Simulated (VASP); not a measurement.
A run of VASP 6.6.1 is set up as follows.

INCAR

```
PREC = Accurate ; ENCUT = 520
EDIFF = 1E-6 ; ISMEAR = 0
SIGMA = 0.15 ; LREAL = F
LASPH = T ; NELM = 60
ALGO = Fast ; ISIF = 2
LWAVE = F ; LCHARG = F
GGA = CA ; NBANDS = 32
```

KPOINTS

```
regular mesh
0
Gamma
  12 12 12
```

The input POSCAR:

```
Ti3Zn
1.0
    4.0116209973      0.0359138876      0.0359138876
    0.0359138876      4.0116209973      0.0359138876
    0.0359138876      0.0359138876      4.0116209973
Ti Zn
3 1
Direct
    0.0000000000      0.5000000000      0.5000000000
    0.5000000000      0.0000000000      0.5000000000
    0.5000000000      0.5000000000      0.0000000000
    0.0000000000      0.0000000000      0.0000000000
```

Potentials or basis: VASP PAW LDA potentials, release 64 (Ti_sv, Zn).

Run with:

```console
$ cat potpaw_LDA.64/Ti_sv/POTCAR potpaw_LDA.64/Zn/POTCAR > POTCAR
$ mpirun -np 1 vasp_std > vasp.out
```

What does it give for the band gap on the k mesh?

Zero (bands 24 and 25 overlap by 0.35 eV).

What does it give for the pressure?

-8.4 GPa.

Stress tensor (GPa, compression positive):
```
-8.39 -1.07 -1.07
-1.07 -8.39 -1.07
-1.07 -1.07 -8.39
```

Caveat: the cell stands under tension.

The LDA single point behind this (4 atoms in its input) took 19 min (wall time) on one MPI rank of Intel Xeon 6975P-C (Granite Rapids). The host was shared with other jobs.
